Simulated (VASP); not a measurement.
# Ni (Fm-3m) in VASP: further runs

The runs below take Ni through relaxation of cell and atoms, single point, with r2SCAN.

Everything below comes from runs of VASP 6.6.1. Logs are shortened: lines on timing, memory, paths and dates and some standing lists are left out, and cuts for length are marked.

**1. The cell of the first run**

The structure is cubic, space group Fm-3m (No. 225). The conventional cell has a = 3.409 Å, b = 3.409 Å, c = 3.409 Å, α = 90.00°, β = 90.00°, γ = 90.00°. Within 3.2 Å of Ni (site symmetry m-3m) lie 12 Ni at 2.41 Å.

**2. Relaxation of cell and atoms, r2SCAN**

The input, POSCAR:

```
Ni
1.0
    0.0000000000      1.7047240000      1.7047240000
    1.7047240000      0.0000000000      1.7047240000
    1.7047240000      1.7047240000      0.0000000000
Ni
1
Direct
    0.0000000000      0.0000000000      0.0000000000
```

The input, INCAR.step1:

```
SYSTEM = Ni
ALGO = Normal
EDIFF = 1E-4
ENCUT = 600
GGA = PE
ISMEAR = 1
ISYM = 0
LASPH = .True.
LCHARG = .False.
LREAL = .False.
LWAVE = .True.
NELM = 60
PREC = Accurate
SIGMA = 0.0173
```

The input, INCAR.step2:

```
SYSTEM = Ni
ALGO = Normal
EDIFF = 1E-6
EDIFFG = -0.01
ENCUT = 600
IBRION = 2
ISIF = 3
ISMEAR = 1
ISTART = 1
ISYM = 0
LASPH = .True.
LCHARG = .False.
LMIXTAU = .True.
LREAL = .False.
LWAVE = .False.
METAGGA = R2SCAN
NELM = 60
NSW = 60
PREC = Accurate
SIGMA = 0.0173
```

The input, KPOINTS:

```
k-points
0
Gamma
  9 9 9
  0 0 0
```

Potentials or basis: VASP PAW PBE potentials, release 64 (Ni).

Launch:

```sh
> cat potpaw_PBE.64/Ni/POTCAR > POTCAR
> cp INCAR.step1 INCAR
> mpirun -np 1 vasp_std > vasp.out
> cp INCAR.step2 INCAR
> mpirun -np 1 vasp_std > vasp.out
```

OUTCAR:

```text
SYSTEM = Ni
   EDIFF = 1E-6
   EDIFFG = -0.01
   ENCUT = 600
   IBRION = 2
   ISIF = 3
   ISMEAR = 1
   ISTART = 1
   ISYM = 0
   LASPH = .True.
   LREAL = .False.
   METAGGA = R2SCAN
   NELM = 60
   NSW = 60
   PREC = Accurate

 ion  position               nearest neighbor table
   1  0.000  0.000  0.000-

IMPORTANT INFORMATION: All symmetrisations will be switched off!
NOSYMM: (Re-)initialisation of all symmetry stuff for point group C_1.

----------------------------------------------------------------------------------------

                                     Primitive cell

  volume of cell :       9.9081

  direct lattice vectors                    reciprocal lattice vectors
     0.000000000  1.704724000  1.704724000    -0.293302611  0.293302611  0.293302611
     1.704724000  0.000000000  1.704724000     0.293302611 -0.293302611  0.293302611
     1.704724000  1.704724000  0.000000000     0.293302611  0.293302611 -0.293302611

  length of vectors
     2.410843801  2.410843801  2.410843801     0.508015024  0.508015024  0.508015024

  position of ions in fractional coordinates (direct lattice)
     0.000000000  0.000000000  0.000000000

  ion indices of the primitive-cell ions
   primitive index   ion index
                 1           1

----------------------------------------------------------------------------------------

 KPOINTS: k-points

Automatic generation of k-mesh.
 Grid dimensions read from file:
 generate k-points for:    9    9    9

 Generating k-lattice:

  Cartesian coordinates                     Fractional coordinates (reciprocal lattice)
    -0.032589179  0.032589179  0.032589179     0.111111111  0.000000000  0.000000000
     0.032589179 -0.032589179  0.032589179     0.000000000  0.111111111  0.000000000
     0.032589179  0.032589179 -0.032589179     0.000000000  0.000000000  0.111111111

  Length of vectors
     0.056446114  0.056446114  0.056446114

  Shift w.r.t. Gamma in fractional coordinates (k-lattice)
     0.000000000  0.000000000  0.000000000

 Subroutine IBZKPT returns following result:
 ===========================================

 Found    365 irreducible k-points:

 Following reciprocal coordinates:
            Coordinates               Weight
  0.000000  0.000000  0.000000      1.000000
  0.111111  0.000000  0.000000      2.000000
  0.000000  0.111111  0.000000      2.000000
  0.000000  0.000000  0.111111      2.000000
  0.111111  0.111111  0.111111      2.000000
  0.222222  0.000000  0.000000      2.000000
[... 16 lines left out ...]
  0.111111  0.000000  0.222222      2.000000
  0.111111  0.111111 -0.111111      2.000000
 [... further k-points ...]
   k-points           NKPTS =    365   k-points in BZ     NKDIM =    365   number of bands    NBANDS=      9
   number of dos      NEDOS =    301   number of ions     NIONS =      1
   total plane-waves  NPLWV =   8000
   dimension x,y,z NGX =    20 NGY =   20 NGZ =   20
   dimension x,y,z NGXF=    40 NGYF=   40 NGZF=   40
   ions per type =               1
   NGX,Y,Z   is equivalent  to a cutoff of  13.79, 13.79, 13.79 a.u.
   NGXF,Y,Z  is equivalent  to a cutoff of  27.58, 27.58, 27.58 a.u.
 SYSTEM =  Ni
   PREC   = accura    normal or accurate (medium, high low for compatibility)
   ISTART =      1    job   : 0-new  1-cont  2-samecut
   ICHARG =      0    charge: 1-file 2-atom 10-const
   ISPIN  =      1    spin polarized calculation?
   LNONCOLLINEAR =      F non collinear calculations
   LSORBIT =      F    spin-orbit coupling
   LASPH  =      T    aspherical Exc in radial PAW
   ENCUT  =  600.0 eV  44.10 Ry    6.64 a.u.   4.82  4.82  4.82*2*pi/ulx,y,z
   NELM   =     60;   NELMIN=  2; NELMDL=  0     # of ELM steps
   EDIFF  = 0.1E-05   stopping-criterion for ELM
   LREAL  =      F    real-space projection
   EDIFFG = -.1E-01   stopping-criterion for IOM
   NSW    =     60    number of steps for IOM
   IBRION =      2    ionic relax: 0-MD 1-quasi-New 2-CG
   NFREE  =      1    steps in history (QN), initial steepest desc. (CG)
   ISIF   =      3    stress and relaxation
   ISYM   =      0    0-nonsym 1-usesym 2-fastsym
   POTIM  = 0.5000    time-step for ionic-motion
   TEBEG  =    0.0;   TEEND  =   0.0 temperature during run
   PSTRESS=    0.0 pullay stress
   NELECT =      10.0000    total number of electrons
   NUPDOWN=      -1.0000    fix difference up-down
   EMIN   =  10.00;   EMAX   =-10.00  energy-range for DOS
   EFERMI =   0.00;   METHOD = LEGACY
   ISMEAR =     1;   SIGMA  =   0.02  broadening in eV -4-tet -1-fermi 0-gaus
   EFERMI_NEDOS =   21; number of points for ismear=-14 and -15
   IALGO  =     38    algorithm
   IMIX   =      4    mixing-type and parameters
     AMIX     =   0.40;   BMIX     =  1.00
     AMIX_MAG =   1.60;   BMIX_MAG =  1.00
  volume/ion in A,a.u.               =       9.91        66.86
  Fermi-wavevector in a.u.,A,eV,Ry     =   1.642142  3.103199 36.689891  2.696631
  Thomas-Fermi vector in A             =   2.732494
   LORBIT       =      0    0 simple, 1 ext, 2 COOP (PROOUT), +10 PAW based schemes
   METAGGA = R2SCAN    functional components
   LHFCALC =     F    Hartree Fock is set to
   AEXX    =    0.0000 exact exchange contribution
   IVDW    =     0    specifies the selected vdW correction
   LEPSILON=     F    determine dielectric tensor
   LRPA    =     F    only Hartree local field effects (RPA)
 conjugate gradient relaxation of ions
 non-spin polarized calculation
 Methfessel and Paxton  Order N= 1 SIGMA  =   0.02
  energy-cutoff  :      600.00
  volume of cell :        9.91
 maximum number of plane-waves:       335
   NGX =  9   NGY =  9   NGZ =  9

--------------------------------------- Ionic step        1  -------------------------------------------

 number of electron       9.9999997 magnetization

 Free energy of the ion-electron system (eV)
  ---------------------------------------------------
  ext. energy  EPLUGINS =         0.00000000
  ---------------------------------------------------
  free energy    TOTEN  =       -11.82233374 eV

  energy without entropy =      -11.82239186  energy(sigma->0) =      -11.82235311

 E-fermi :  10.2921     XC(G=0): -15.0113

 val. band max:       10.2694250368   @ k =   0.3333  -0.2222  -0.2222
 cond. band min:      10.2965401413   @ k =   0.4444   0.4444   0.3333
 fundamental gap:      0.0271151045
 Fermi energy:        10.2921088896

 k-point     1 :       0.0000    0.0000    0.0000
  band No.  band energies     occupation
      1       0.5040      2.00000
      2       8.1910      2.00000
      3       8.1910      2.00000
      4       8.1910      2.00000
      5       9.3915      2.00000
      6       9.3915      2.00000
      7      35.9492      0.00000
      8      41.0206      0.00000
      9      41.0207      0.00000

 k-point     2 :       0.1111    0.0000    0.0000
  band No.  band energies     occupation
      1       1.0370      2.00000
      2       8.0397      2.00000
      3       8.3067      2.00000
      4       8.3068      2.00000
      5       9.3480      2.00000
      6       9.3480      2.00000
      7      33.9917      0.00000
      8      37.6189      0.00000
      9      40.1091      0.00000

 k-point     3 :       0.0000    0.1111    0.0000
  band No.  band energies     occupation
      1       1.0370      2.00000
      2       8.0397      2.00000
      3       8.3067      2.00000
      4       8.3068      2.00000
      5       9.3480      2.00000
      6       9.3480      2.00000
      7      33.9917      0.00000
      8      37.6189      0.00000
      9      40.1091      0.00000

 k-point     4 :       0.0000    0.0000    0.1111
  band No.  band energies     occupation
      1       1.0370      2.00000
      2       8.0397      2.00000
      3       8.3067      2.00000
      4       8.3068      2.00000
      5       9.3480      2.00000
      6       9.3480      2.00000
      7      33.9917      0.00000
      8      37.6189      0.00000
      9      40.1091      0.00000
[... 280 lines left out ...]
  FORCE on cell =-STRESS in cart. coord.  units (eV):
  Direction    XX          YY          ZZ          XY          YZ          ZX
  --------------------------------------------------------------------------------------
  -------------------------------------------------------------------------------------
  Total       -0.8106718     -0.8106680     -0.8106701      0.0000838      0.0000856      0.0000833
  in kB     -117.8681395   -117.8675867   -117.8678983      0.0121879      0.0124435      0.0121093
  external PRESSURE =    -117.8678748 kB  Pullay stress =       0.0000000 kB

 VOLUME and BASIS-vectors are now :
 -----------------------------------------------------------------------------
  energy-cutoff  :      600.00
  volume of cell :       11.02
      direct lattice vectors                 reciprocal lattice vectors
     0.000022276  1.766224022  1.766224103    -0.283095145  0.283091583  0.283091568
     1.766224071  0.000022211  1.766224174     0.283091576 -0.283095130  0.283091546
     1.766224085  1.766224107  0.000022197     0.283091571  0.283091557 -0.283095115

 POSITION                                       TOTAL-FORCE (eV/Angst)
 -----------------------------------------------------------------------------------
      0.00002      1.76622      1.76622         0.000000      0.000001      0.000000
 -----------------------------------------------------------------------------------
    total drift:                                0.000000      0.000001      0.000000

  FREE ENERGIE OF THE ION-ELECTRON SYSTEM (eV)
  ---------------------------------------------------
  free  energy   TOTEN  =       -11.8142794601 eV

  energy  without entropy=      -11.8143534341  energy(sigma->0) =      -11.81430412

--------------------------------------- Ionic step        3  -------------------------------------------

 number of electron       9.9999995 magnetization

 Free energy of the ion-electron system (eV)
  ---------------------------------------------------
  ext. energy  EPLUGINS =         0.00000000
  ---------------------------------------------------
  free energy    TOTEN  =       -11.83921358 eV

  energy without entropy =      -11.83931842  energy(sigma->0) =      -11.83924853

 E-fermi :   9.5696     XC(G=0): -14.6791

 val. band max:        9.5504469380   @ k =   0.2222   0.2222  -0.3333
 cond. band min:       9.5745274464   @ k =   0.3333   0.4444   0.4444
 fundamental gap:      0.0240805084
 Fermi energy:         9.5695902106

 k-point     1 :       0.0000    0.0000    0.0000
  band No.  band energies     occupation
      1       0.1426      2.00000
      2       7.6168      2.00000
      3       7.6168      2.00000
      4       7.6168      2.00000
      5       8.7284      2.00000
      6       8.7284      2.00000
      7      34.8166      0.00000
      8      39.5057      0.00000
      9      39.5061      0.00000

 k-point     2 :       0.1111    0.0000    0.0000
  band No.  band energies     occupation
      1       0.6574      2.00000
      2       7.4768      2.00000
      3       7.7248      2.00000
      4       7.7248      2.00000
      5       8.6886      2.00000
      6       8.6887      2.00000
      7      32.7053      0.00000
      8      36.3125      0.00000
      9      38.5507      0.00000

 k-point     3 :       0.0000    0.1111    0.0000
  band No.  band energies     occupation
      1       0.6574      2.00000
      2       7.4768      2.00000
      3       7.7248      2.00000
      4       7.7248      2.00000
      5       8.6886      2.00000
      6       8.6887      2.00000
      7      32.7053      0.00000
      8      36.3125      0.00000
      9      38.5505      0.00000

 k-point     4 :       0.0000    0.0000    0.1111
  band No.  band energies     occupation
      1       0.6574      2.00000
      2       7.4768      2.00000
      3       7.7248      2.00000
      4       7.7248      2.00000
      5       8.6886      2.00000
      6       8.6887      2.00000
      7      32.7053      0.00000
      8      36.3125      0.00000
      9      38.5506      0.00000
[... 243 lines left out ...]
------------------------ aborting loop because EDIFF is reached ----------------------------------------

  FORCE on cell =-STRESS in cart. coord.  units (eV):
  Direction    XX          YY          ZZ          XY          YZ          ZX
  --------------------------------------------------------------------------------------
  -------------------------------------------------------------------------------------
  Total       -0.0029383     -0.0029384     -0.0029400      0.0000843      0.0000846      0.0000842
  in kB       -0.4532548     -0.4532735     -0.4535167      0.0129974      0.0130536      0.0129829
  external PRESSURE =      -0.4533484 kB  Pullay stress =       0.0000000 kB

 VOLUME and BASIS-vectors are now :
 -----------------------------------------------------------------------------
  energy-cutoff  :      600.00
  volume of cell :       10.39
      direct lattice vectors                 reciprocal lattice vectors
     0.000009781  1.731727069  1.731727105    -0.288731544  0.288729917  0.288729910
     1.731727091  0.000009752  1.731727136     0.288729913 -0.288731537  0.288729900
     1.731727097  1.731727107  0.000009746     0.288729911  0.288729905 -0.288731530

 POSITION                                       TOTAL-FORCE (eV/Angst)
 -----------------------------------------------------------------------------------
      0.00001      1.73173      1.73173        -0.000000      0.000000      0.000000
 -----------------------------------------------------------------------------------
    total drift:                               -0.000000      0.000000      0.000000

  FREE ENERGIE OF THE ION-ELECTRON SYSTEM (eV)
  ---------------------------------------------------
  free  energy   TOTEN  =       -11.8392135819 eV

  energy  without entropy=      -11.8393184184  energy(sigma->0) =      -11.83924853

 reached required accuracy - stopping structural energy minimisation
```

It took 2.6 min on 1 thread of Intel Xeon 6975P-C (Granite Rapids), shared host; peak memory 0.17 GiB.

Results:

```
Free energy                            : -11.8392 eV
Relaxed volume                         : 10.39 Å³/atom
Relaxed cell                           : a = 2.449 Å, b = 2.449 Å, c = 2.449 Å, α = 60.00°, β = 60.00°, γ = 60.00°
Space group after relaxing (to 0.05 Å) : Fm-3m (No. 225)
Energy gained by relaxing              : 16.9 meV/atom
Ionic steps                            : 3
Pressure after relaxing                : 0.0 GPa
Band gap on the k mesh                 : zero (band 5 reaches 9.77 eV, above the bottom of band 6 at 8.69 eV)
```

Step by step:
| step | energy change (eV) | largest force (eV/Å) | pressure (GPa) | volume (Å³) |
| --- | --- | --- | --- | --- |
| 1 | 0.0000 | 0.0000 | 12.09 | 9.91 |
| 2 | 0.0081 | 0.0000 | -11.79 | 11.02 |
| 3 | -0.0169 | 0.0000 | -0.05 | 10.39 |

Final structure:
```xyz
1
Lattice="0.0000 1.7317 1.7317 1.7317 0.0000 1.7317 1.7317 1.7317 0.0000" Properties=species:S:1:pos:R:3 pbc="T T T"
Ni    0.0000    1.7317    1.7317
```

Caveat: the PAW data sets were made with another functional, which shifts forces and pressure a little; the run has no spin polarisation.

**3. Single point, r2SCAN**

This run uses another cell than the first one, of 10.36 Å³/atom, 1.046 times its volume.

The input, POSCAR:

```
Ni
1.0
    0.0000000000      1.7302411076      1.7302411076
    1.7302411076      0.0000000000      1.7302411076
    1.7302411076      1.7302411076      0.0000000000
Ni
1
Direct
    0.0000000000      0.0000000000      0.0000000000
```

The input, INCAR.step1:

```
PREC = Accurate
ENCUT = 660
ISMEAR = 1
SIGMA = 0.0173
LREAL = False
LASPH = True
NELM = 120
NBANDS = 11
GGA = PE
ALGO = Normal
EDIFF = 1E-5
LWAVE = True
LCHARG = False
GGA_COMPAT = False
```

The input, INCAR.step2:

```
PREC = Accurate
ENCUT = 660
EDIFF = 1E-6
ISMEAR = 1
SIGMA = 0.0173
LREAL = False
LASPH = True
NELM = 120
ALGO = Normal
ISIF = 2
LWAVE = False
LCHARG = False
METAGGA = R2SCAN
LMIXTAU = True
NBANDS = 11
ISTART = 1
GGA_COMPAT = False
```

The input, KPOINTS:

```
regular mesh
0
Gamma
  9 9 9
```

Potentials or basis: VASP PAW PBE potentials, release 64 (Ni).

Launch:

```sh
> cat potpaw_PBE.64/Ni/POTCAR > POTCAR
> cp INCAR.step1 INCAR
> mpirun -np 1 vasp_std > vasp.out
> cp INCAR.step2 INCAR
> mpirun -np 1 vasp_std > vasp.out
```

Wall time 24 s (1 thread of Intel Xeon Platinum 8488C (Sapphire Rapids), shared host); peak memory 0.15 GiB.

It converged, with:

| Quantity | Value |
| --- | --- |
| Free energy | -11.8405 eV |
| Pressure | 0.6 GPa |
| Band gap on the k mesh | zero (band 5 reaches 9.80 eV, above the bottom of band 6 at 8.72 eV) |

Levels at points of the mesh, in eV from the Fermi level:
| k point | band 1 | band 2 | band 3 | band 4 | band 5 | band 6 | band 7 | band 8 | band 9 | band 10 |
| --- | --- | --- | --- | --- | --- | --- | --- | --- | --- | --- |
| (0.00, 0.00, 0.00) | -9.45 | -1.96 | -1.96 | -1.96 | -0.84 | -0.84 | 25.27 | 29.98 | 29.98 | 29.98 |

Caveat: the PAW data sets were made with another functional, which shifts forces and pressure a little; the run has no spin polarisation. Spin polarisation is off, so any magnetic state and its effect on volume and gap are missing.
